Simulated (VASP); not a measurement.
Here is a VASP 6.6.1 calculation.

INCAR

```
PREC = Accurate
ENCUT = 520
EDIFF = 1E-6
ISMEAR = 0
SIGMA = 0.1
LREAL = F
LASPH = T
NELM = 60
ALGO = Fast
ISIF = 2
LWAVE = F
LCHARG = T
GGA = PS
LELF = T
LVHAR = T
NBANDS = 18
```

KPOINTS

```
Automatic mesh
0
Gamma
  16 16 10
```

File POSCAR:

```
Au
1.0
    1.4168843689     -2.5338213501      0.0000000000
    1.4168843689      2.5338213501      0.0000000000
    0.0000000000      0.0000000000      4.8346407681
Au
2
Direct
    0.6637521148      0.3362478852      0.2500000000
    0.3362478852      0.6637521148      0.7500000000
```

Potentials or basis: VASP PAW PBE potentials, release 64 (Au).

Command:

```bash
$ cat potpaw_PBE.64/Au/POTCAR > POTCAR
$ mpirun -np 1 vasp_std > vasp.out
```

Problem. Estimate the pressure.

Solution. -3.2 GPa.

Problem. Predict the band gap on the k mesh.

Solution. Zero (bands 11 and 12 overlap by 6.47 eV).

Caveat: the cell stands under tension; the PAW data sets were made with another functional, which shifts forces and pressure a little; spin-orbit coupling is left out, which moves the levels of the heavy elements.

Run time: the PBEsol single point behind this (2 atoms in its input) took 2.9 min of wall time on one MPI rank of Intel Xeon Platinum 8488C (Sapphire Rapids). The host was shared with other jobs, which can slow a run.
